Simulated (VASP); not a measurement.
# ZnCd2Se2S (P-3m1) in VASP: relaxation of cell and atoms with PBE

Aim: the relaxation of cell and atoms of ZnCd2Se2S with PBE.

All numbers are computed with VASP 6.6.1; they aren't measurements. Logs are shortened: lines on timing, memory, paths and dates and some standing lists are left out, and cuts for length are marked.

## Step 1: The cell of the first run

The structure is trigonal, space group P-3m1 (No. 164). The conventional cell has a = 4.021 Å, b = 4.021 Å, c = 10.899 Å, α = 90.00°, β = 90.00°, γ = 120.00°. Zn (site symmetry -3m) has 6 Se at 2.77 Å and 2 Cd at 3.10 Å within 3.6 Å. Within 3.2 Å of Cd (site symmetry 3m) lie 1 S at 2.35 Å and 3 Se at 2.82 Å and 1 Zn at 3.10 Å. Se (site symmetry 3m) has 3 Zn at 2.77 Å and 3 Cd at 2.82 Å within 3.6 Å. Within 3.1 Å of S (site symmetry -3m) lie 2 Cd at 2.35 Å.

The cell was generated, and may not be a known phase.

## Step 2: Relaxation of cell and atoms, PBE

The input, INCAR:

```
PREC = Accurate
ENCUT = 600
EDIFF = 1E-7
ISMEAR = 0
SIGMA = 0.1
LREAL = False
LASPH = True
NELM = 100
ALGO = Normal
ISIF = 3
LWAVE = False
LCHARG = False
GGA = PE
IBRION = 2
NSW = 100
EDIFFG = -0.01
```

The input, KPOINTS:

```
Automatic mesh
0
Gamma
  12 12 4
```

The input, POSCAR:

```
ZnCd2Se2S
1.0
    4.0210694614      0.0000000000      0.0000000000
   -2.0105347307      3.4823483039      0.0000000000
    0.0000000000      0.0000000000     10.8989265020
Zn Cd Se S
1 2 2 1
Direct
    0.0000000000      0.0000000000      0.5000000000
    0.0000000000      0.0000000000      0.2154270894
    0.0000000000      0.0000000000      0.7845729106
    0.3333333333      0.6666666667      0.3620146987
    0.6666666667      0.3333333333      0.6379853013
    0.0000000000      0.0000000000      0.0000000000
```

Potentials or basis: VASP PAW PBE potentials, release 64 (Zn, Cd, Se, S).

The run is started by

```console
cat potpaw_PBE.64/Zn/POTCAR potpaw_PBE.64/Cd/POTCAR potpaw_PBE.64/Se/POTCAR potpaw_PBE.64/S/POTCAR > POTCAR
mpirun -np 1 vasp_std > vasp.out
```

OUTCAR:

```text
PREC = Accurate
   ENCUT = 600
   EDIFF = 1E-7
   ISMEAR = 0
   LREAL = False
   LASPH = True
   NELM = 100
   ISIF = 3
   GGA = PE
   IBRION = 2
   NSW = 100
   EDIFFG = -0.01

 ion  position               nearest neighbor table
   1  0.000  0.000  0.500-   4 2.77   5 2.77   4 2.77   5 2.77   5 2.77   4 2.77   2 3.10   3 3.10

   2  0.000  0.000  0.215-   6 2.35   4 2.82   4 2.82   4 2.82   1 3.10
   3  0.000  0.000  0.785-   6 2.35   5 2.82   5 2.82   5 2.82   1 3.10
   4  0.333  0.667  0.362-   1 2.77   1 2.77   1 2.77   2 2.82   2 2.82   2 2.82
   5  0.667  0.333  0.638-   1 2.77   1 2.77   1 2.77   3 2.82   3 2.82   3 2.82
   6  0.000  0.000  0.000-   2 2.35   3 2.35

  LATTYP: Found a hexagonal cell.
 ALAT       =     4.0210694614
 C/A-ratio  =     2.7104546705

  Lattice vectors:

 A1 = (   4.0210694614,   0.0000000000,   0.0000000000)
 A2 = (  -2.0105347307,   3.4823483039,   0.0000000000)
 A3 = (   0.0000000000,   0.0000000000,  10.8989265020)

Analysis of symmetry for initial positions (statically):
=====================================================================
 Subroutine PRICEL returns:
 Original cell was already a primitive cell.

 Routine SETGRP: Setting up the symmetry group for a
 hexagonal supercell.

 Subroutine GETGRP returns: Found 12 space group operations
 (whereof 12 operations were pure point group operations)
 out of a pool of 24 trial point group operations.

The static configuration has the point symmetry D_3d.

Analysis of symmetry for dynamics (positions and initial velocities):
=====================================================================
 Subroutine PRICEL returns:
 Original cell was already a primitive cell.

 Routine SETGRP: Setting up the symmetry group for a
 hexagonal supercell.

 Subroutine GETGRP returns: Found 12 space group operations
 (whereof 12 operations were pure point group operations)
 out of a pool of 24 trial point group operations.

The dynamic configuration has the point symmetry D_3d.

 Subroutine INISYM returns: Found 12 space group operations
 (whereof 12 operations are pure point group operations),
 and found     1 'primitive' translations

----------------------------------------------------------------------------------------

                                     Primitive cell

  volume of cell :     152.6151

  direct lattice vectors                    reciprocal lattice vectors
     4.021069461  0.000000000  0.000000000     0.248690059  0.143581272  0.000000000
    -2.010534731  3.482348304  0.000000000     0.000000000  0.287162545  0.000000000
     0.000000000  0.000000000 10.898926502     0.000000000  0.000000000  0.091752156

  length of vectors
     4.021069461  4.021069461 10.898926502     0.287162545  0.287162545  0.091752156

  position of ions in fractional coordinates (direct lattice)
     0.000000000  0.000000000  0.500000000
     0.000000000  0.000000000  0.215427089
     0.000000000  0.000000000  0.784572911
     0.333333333  0.666666667  0.362014699
     0.666666667  0.333333333  0.637985301
     0.000000000  0.000000000  0.000000000

  ion indices of the primitive-cell ions
   primitive index   ion index
                 1           1
                 2           2
                 3           3
                 4           4
                 5           5
                 6           6

----------------------------------------------------------------------------------------

 KPOINTS: Automatic mesh

Automatic generation of k-mesh.
 Grid dimensions read from file:
 generate k-points for:   12   12    4

 Generating k-lattice:

  Cartesian coordinates                     Fractional coordinates (reciprocal lattice)
     0.020724172  0.011965106  0.000000000     0.083333333  0.000000000  0.000000000
     0.000000000  0.023930212  0.000000000     0.000000000  0.083333333  0.000000000
     0.000000000  0.000000000  0.022938039     0.000000000  0.000000000  0.250000000

  Length of vectors
     0.023930212  0.023930212  0.022938039

  Shift w.r.t. Gamma in fractional coordinates (k-lattice)
     0.000000000  0.000000000  0.000000000

 Subroutine IBZKPT returns following result:
 ===========================================

 Found     69 irreducible k-points:

 Following reciprocal coordinates:
            Coordinates               Weight
  0.000000  0.000000  0.000000      1.000000
  0.083333 -0.000000  0.000000      6.000000
  0.166667 -0.000000  0.000000      6.000000
  0.250000  0.000000  0.000000      6.000000
  0.333333  0.000000  0.000000      6.000000
  0.416667 -0.000000  0.000000      6.000000
[... 16 lines left out ...]
  0.166667 -0.000000  0.250000      6.000000
  0.000000  0.166667  0.250000      6.000000
 [... further k-points ...]
   k-points           NKPTS =     69   k-points in BZ     NKDIM =     69   number of bands    NBANDS=     32
   number of dos      NEDOS =    301   number of ions     NIONS =      6
   total plane-waves  NPLWV =  92160
   dimension x,y,z NGX =    32 NGY =   32 NGZ =   90
   dimension x,y,z NGXF=    64 NGYF=   64 NGZF=  180
   ions per type =               1   2   2   1
   NGX,Y,Z   is equivalent  to a cutoff of  13.23, 13.23, 13.73 a.u.
   NGXF,Y,Z  is equivalent  to a cutoff of  26.46, 26.46, 27.46 a.u.
 SYSTEM =  unknown system
   PREC   = accura    normal or accurate (medium, high low for compatibility)
   ISTART =      0    job   : 0-new  1-cont  2-samecut
   ICHARG =      2    charge: 1-file 2-atom 10-const
   ISPIN  =      1    spin polarized calculation?
   LNONCOLLINEAR =      F non collinear calculations
   LSORBIT =      F    spin-orbit coupling
   LASPH  =      T    aspherical Exc in radial PAW
   ENCUT  =  600.0 eV  44.10 Ry    6.64 a.u.   8.03  8.03 21.77*2*pi/ulx,y,z
   NELM   =    100;   NELMIN=  2; NELMDL= -5     # of ELM steps
   EDIFF  = 0.1E-06   stopping-criterion for ELM
   LREAL  =      F    real-space projection
   EDIFFG = -.1E-01   stopping-criterion for IOM
   NSW    =    100    number of steps for IOM
   IBRION =      2    ionic relax: 0-MD 1-quasi-New 2-CG
   NFREE  =      1    steps in history (QN), initial steepest desc. (CG)
   ISIF   =      3    stress and relaxation
   ISYM   =      2    0-nonsym 1-usesym 2-fastsym
   POTIM  = 0.5000    time-step for ionic-motion
   TEBEG  =    0.0;   TEEND  =   0.0 temperature during run
   PSTRESS=    0.0 pullay stress
   NELECT =      54.0000    total number of electrons
   NUPDOWN=      -1.0000    fix difference up-down
   EMIN   =  10.00;   EMAX   =-10.00  energy-range for DOS
   EFERMI =   0.00;   METHOD = LEGACY
   ISMEAR =     0;   SIGMA  =   0.10  broadening in eV -4-tet -1-fermi 0-gaus
   EFERMI_NEDOS =   21; number of points for ismear=-14 and -15
   IALGO  =     38    algorithm
   IMIX   =      4    mixing-type and parameters
     AMIX     =   0.40;   BMIX     =  1.00
     AMIX_MAG =   1.60;   BMIX_MAG =  1.00
  volume/ion in A,a.u.               =      25.44       171.65
  Fermi-wavevector in a.u.,A,eV,Ry     =   1.157907  2.188126 18.241984  1.340748
  Thomas-Fermi vector in A             =   2.294514
   LORBIT       =      0    0 simple, 1 ext, 2 COOP (PROOUT), +10 PAW based schemes
   GGA     = PE    functional components
   LHFCALC =     F    Hartree Fock is set to
   AEXX    =    0.0000 exact exchange contribution
   IVDW    =     0    specifies the selected vdW correction
   LEPSILON=     F    determine dielectric tensor
   LRPA    =     F    only Hartree local field effects (RPA)
 conjugate gradient relaxation of ions
 non-spin polarized calculation
 Gauss-broadening in eV      SIGMA  =   0.10
  energy-cutoff  :      600.00
  volume of cell :      152.62
 maximum number of plane-waves:      5122
   NGX = 17   NGY = 17   NGZ = 43

--------------------------------------- Ionic step        1  -------------------------------------------

 number of electron      53.9999988 magnetization

 Free energy of the ion-electron system (eV)
  ---------------------------------------------------
  ext. energy  EPLUGINS =         0.00000000
  ---------------------------------------------------
  free energy    TOTEN  =       -14.71220872 eV

  energy without entropy =      -14.69744237  energy(sigma->0) =      -14.70482554

------------------------ aborting loop because EDIFF is reached ----------------------------------------

  FORCE on cell =-STRESS in cart. coord.  units (eV):
  Direction    XX          YY          ZZ          XY          YZ          ZX
  --------------------------------------------------------------------------------------
  -------------------------------------------------------------------------------------
  Total        0.0157821      0.0157821      0.7541057     -0.0000000     -0.0000000      0.0000000
  in kB        0.1656835      0.1656835      7.9167208     -0.0000000     -0.0000000      0.0000000
  external PRESSURE =       2.7493626 kB  Pullay stress =       0.0000000 kB
[... 305 lines left out ...]
  energy  without entropy=      -14.6998058135  energy(sigma->0) =      -14.70706269

--------------------------------------- Ionic step        9  -------------------------------------------

 number of electron      53.9999987 magnetization

 Free energy of the ion-electron system (eV)
  ---------------------------------------------------
  ext. energy  EPLUGINS =         0.00000000
  ---------------------------------------------------
  free energy    TOTEN  =       -14.71433588 eV

  energy without entropy =      -14.69982760  energy(sigma->0) =      -14.70708174

 E-fermi :   2.0660     XC(G=0):  -9.2040

 val. band max:        2.0656973927   @ k =   0.1667  -0.0000   0.0000
 cond. band min:       2.0674775118   @ k =   0.1667  -0.0000   0.2500
 fundamental gap:      0.0017801191
 Fermi energy:         2.0660177171

 k-point     1 :       0.0000    0.0000    0.0000
  band No.  band energies     occupation
      1     -12.0545      2.00000
      2     -11.4237      2.00000
      3      -9.9638      2.00000
      4      -7.1600      2.00000
      5      -6.7985      2.00000
      6      -6.7985      2.00000
[... 829 lines left out ...]
     31       5.8580      0.00000
     32       6.9676      0.00000

 [... further k-points ...]

------------------------ aborting loop because EDIFF is reached ----------------------------------------

  FORCE on cell =-STRESS in cart. coord.  units (eV):
  Direction    XX          YY          ZZ          XY          YZ          ZX
  --------------------------------------------------------------------------------------
  -------------------------------------------------------------------------------------
  Total        0.0045862      0.0045862      0.0263763      0.0000000      0.0000000      0.0000000
  in kB        0.0480795      0.0480795      0.2765184      0.0000000      0.0000000      0.0000000
  external PRESSURE =       0.1242258 kB  Pullay stress =       0.0000000 kB
[... 21 lines left out ...]
  FREE ENERGIE OF THE ION-ELECTRON SYSTEM (eV)
  ---------------------------------------------------
  free  energy   TOTEN  =       -14.7143358755 eV

  energy  without entropy=      -14.6998276023  energy(sigma->0) =      -14.70708174

 reached required accuracy - stopping structural energy minimisation
```

It took 21 min on 1 thread of AMD EPYC 9R45 (Zen 5), shared host; peak memory 0.6 GiB.

What came out:

```yaml
Free_energy: -14.7143 eV
Relaxed_volume: 25.47 Å³/atom
Relaxed_cell: a = 4.012 Å, b = 4.012 Å, c = 10.966 Å, α = 90.00°, β = 90.00°, γ = 120.00°
Space_group_after_relaxing_to_0.1_Å: P-3m1 (No. 164)
Energy_gained_by_relaxing: 0.4 meV/atom
Ionic_steps: 9
Pressure_after_relaxing: 0.0 GPa
Largest_force_after_relaxing: 0.005 eV/Å
Band_gap_on_the_k_mesh: zero (bands 27 and 28 overlap by 0.43 eV)
```

Forces on the atoms (eV/Å):
```
Zn   0.000  0.000  0.000
Cd   0.000  0.000  0.002
Cd   0.000  0.000 -0.002
Se   0.000  0.000 -0.005
Se   0.000  0.000  0.005
S    0.000  0.000  0.000
```

Step by step:
| step | energy change (eV) | largest force (eV/Å) | pressure (GPa) | volume (Å³) |
| --- | --- | --- | --- | --- |
| 1 | 0.0000 | 0.0626 | 0.27 | 152.62 |
| 2 | -0.0016 | 0.0390 | -0.19 | 153.58 |
| 3 | -0.0018 | 0.0125 | -0.06 | 153.32 |
| 4 | -0.0018 | 0.0140 | -0.07 | 153.34 |
| 5 | -0.0019 | 0.0187 | -0.04 | 153.14 |
| 6 | -0.0020 | 0.0247 | 0.01 | 152.89 |
| 7 | -0.0020 | 0.0262 | 0.02 | 152.83 |
| 8 | -0.0021 | 0.0106 | 0.02 | 152.83 |
| 9 | -0.0021 | 0.0045 | 0.01 | 152.83 |

Final structure:
```
CELL_PARAMETERS angstrom
4.01159 0.00000 0.00000
-2.00580 3.47414 0.00000
0.00000 0.00000 10.96570
ATOMIC_POSITIONS crystal
Zn 0.00000 0.00000 0.50000
Cd 0.00000 0.00000 0.21522
Cd 0.00000 0.00000 0.78478
Se 0.33333 0.66667 0.36208
Se 0.66667 0.33333 0.63792
S 0.00000 0.00000 0.00000
```

Caveat: semilocal functionals underestimate gaps, and a narrow one can read as zero.
